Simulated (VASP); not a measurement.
**GaP: single point with LDA**

**What was measured.**

From “Stacking defects in GaP nanowires: Electronic structure and optical properties”, 2018, arxiv:1810.01194, for a bulk crystal of GaP at 10 K: band gap 2.34 eV (indirect).

Crystal: GaP.

```xyz
2
Lattice="0.0000 2.6957 2.6957 2.6957 0.0000 2.6957 2.6957 2.6957 0.0000" Properties=species:S:1:pos:R:3 pbc="T T T"
Ga    0.0000    0.0000    0.0000
P     4.0435    4.0435    4.0435
```

```yaml
Program: VASP 6.6.1
Task: single point
Functional: LDA
Potentials_or_basis: VASP PAW LDA potentials, release 64 (Ga_d, P)
Cutoff: 500 eV
k_mesh: 8 × 8 × 8
Occupations: gaussian, width 0.02 eV
Spin: no spin polarisation
Dipole_correction: no
Further_INCAR_settings: ALGO = Normal; EDIFF = 1e-06; NBANDS = 16
```

```
Pressure               : 0.1 GPa
Band gap on the k mesh : 1.43 eV (least direct gap 1.91 eV)
```

Levels at points of the mesh, in eV from the valence-band top:
```csv
k point,band 7,band 8,band 9,band 10,band 11,band 12
"(0.00, 0.00, 0.00)",0.00,0.00,0.00,1.91,3.78,3.78
"(0.50, 0.00, 0.00)",-6.90,-1.18,-1.18,1.62,4.62,4.62
"(0.50, 0.50, 0.00)",-7.00,-2.82,-2.82,1.43,1.65,10.70
```

It took 14 s on 1 thread of Intel Xeon 8259CL, with other jobs on the host, peak memory 0.15 GiB.

Measured gap of GaP: 2.34 eV (indirect; 10 K; quoted in “Stacking defects in GaP nanowires: Electronic structure and optical properties”, 2018, arxiv:1810.01194). This calculation gives 1.43 eV (-0.91 eV). Spin-orbit coupling on Ga is left out. The value is that of LDA on a finite k mesh, which can miss the band edges, without temperature or zero-point motion. Semilocal functionals fall short of measured gaps as a rule.
